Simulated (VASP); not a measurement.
Here is a VASP 6.6.1 calculation.

INCAR

```
PREC = Accurate
ENCUT = 520
EDIFF = 1E-6
ISMEAR = 0
SIGMA = 0.05
LREAL = False
LASPH = True
NELM = 80
ALGO = Normal
ISIF = 2
LWAVE = False
LCHARG = True
GGA = PE
LELF = True
LVHAR = True
NBANDS = 66
```

Contents of KPOINTS:

```
regular mesh
0
Gamma
  12 12 2
```

POSCAR

```
GaAs
1.0
    4.0626003932      0.0000000000      0.0000000000
   -2.0313001966      3.5183151459      0.0000000000
    0.0000000000      0.0000000000     19.9809508650
Ga As
6 6
Direct
    0.0000000000      0.0000000000      0.0000533498
    0.3333333333      0.6666666667      0.1666309193
    0.6666666667      0.3333333333      0.3328200727
    0.6666666667      0.3333333333      0.7083690807
    0.3333333333      0.6666666667      0.5421799273
    0.0000000000      1.0000000000      0.8749466502
    0.6666666667      0.3333333333      0.2101351709
    0.3333333333      0.6666666667      0.0440996346
    0.0000000000      1.0000000000      0.3754310533
    1.0000000000      0.0000000000      0.4995689467
    0.3333333333      0.6666666667      0.6648648291
    0.6666666667      0.3333333333      0.8309003654
```

Potentials or basis: VASP PAW PBE potentials, release 64 (Ga_d, As).

Command:

```console
$ cat potpaw_PBE.64/Ga_d/POTCAR potpaw_PBE.64/As/POTCAR > POTCAR
$ mpirun -np 1 vasp_std > vasp.out
```

**Question.** Predict the pressure.

**Answer.** 0.7 GPa.

**Question.** Predict the largest force.

**Answer.** 0.022 eV/Å.

**Question.** Predict the band gap on the k mesh.

**Answer.** Zero (bands 54 and 55 overlap by 0.15 eV).

Stress tensor (GPa, compression positive):
```
0.92 0.00 0.00
0.00 0.92 0.00
0.00 0.00 0.19
```

The PBE single point behind this (12 atoms in its input) needed 18 min (wall time) on one MPI rank of Intel Xeon Platinum 8259CL (Skylake/Cascade Lake). The host was shared, so the time is rough.
